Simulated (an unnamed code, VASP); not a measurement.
KNbO3: VASP beside the unnamed code

INCAR

```
SYSTEM = KNbO3
ALGO = Normal ; EDIFF = 1E-6
ENCUT = 600 ; GGA = LIBXC
GGA_COMPAT = .False. ; ISIF = 2
ISMEAR = 0 ; LASPH = .True.
LCHARG = .False. ; LDAU = .True.
LDAUJ = 0 0 0 ; LDAUL = -1 2 -1
LDAUPRINT = 1 ; LDAUTYPE = 2
LDAUU = 0 6 0 ; LIBXC1 = GGA_X_PBE_R
LIBXC2 = GGA_C_LYP ; LMAXMIX = 4
LREAL = .False. ; LWAVE = .False.
NBANDS = 28 ; NELM = 200
PREC = Accurate ; SIGMA = 0.01
```

KPOINTS

```
k-points
0
Gamma
  3 3 3
  0 0 0
```

The input POSCAR:

```
KNbO3
1.0
    3.9960000000      0.0000000000      0.0000000000
    0.0000000000      3.9960000000      0.0000000000
    0.0000000000      0.0000000000      4.0630000000
K Nb O
1 1 3
Direct
    0.0000000000      0.0000000000      0.0180000000
    0.5000000000      0.5000000000      0.5000000000
    0.5000000000      0.5000000000      0.0440000000
    0.5000000000      0.0000000000      0.5400000000
    0.0000000000      0.5000000000      0.5400000000
```

Input for the unnamed code:

```yaml
crystal:
  lattice:
    a: 3.996
    b: 3.996
    c: 4.063
    alpha: 90.0
    beta: 90.0
    gamma: 90.0
  space_group: 99
  setting:
    hermann_mauguin: P4mm
  atoms:
    - { symbol: K, position: [0.0, 0.0, 0.018] }
    - { symbol: Nb, position: [0.5, 0.5, 0.5] }
    - { symbol: O, position: [0.5, 0.5, 0.044] }
    - { symbol: O, position: [0.5, 0.0, 0.54] }
kpoints:
  mp_grid:
    grid: [3, 3, 3]
    shift: [0.0, 0.0, 0.0]
hamiltonian:
  xc:
    exchange: revpbe
    correlation: lyp
  hubbard:
    - { species: Nb, l: d, u_eff: 6.0 }
scf:
  max_iter: 60
  occupations:
    method: fixed
output:
  eigenvalues: true
```

Alike in both runs: task single point; functional revpbe exchange, lyp correlation; k mesh 3 × 3 × 3; no spin polarisation; Hubbard terms Nb d U = 6.0 eV.

|  | VASP | unnamed code |
| --- | --- | --- |
| version | VASP 6.6.1 | unnamed code |
| potentials or method | VASP PAW PBE potentials, release 64 (K_sv, Nb_sv, O), cutoff 600 eV | plane waves, PAW |
| occupations | gaussian, width 0.01 eV | fixed |
| valence electrons in the cell | 40 | 40 |

The unnamed code gave:

| Item | Value |
| --- | --- |
| gap on the k mesh at the Fermi level (eV) | 2.74 |

Which values does VASP return?

gap on the k mesh at the Fermi level (eV): 2.76.

VASP's potentials were made for PBE, not for revpbe exchange, lyp correlation. The programs project onto different local orbitals, so the same U acts differently, and such runs can settle in different states.

The k mesh is coarse, so the values compare programs but aren't converged.

How long it took:

|  | VASP | unnamed code |
| --- | --- | --- |
| wall time | not given | 1.1 s |
| run on | 1 core | 1 thread |
| processor | Intel Xeon 8259CL | Intel Xeon at 2.3 GHz |
| launch command | `mpirun -np 1 vasp_std > vasp.out` | not recorded |

Each run was timed once on a host shared with other jobs, which can slow it. A time includes anything else that the run computed. The unnamed code was a development build.
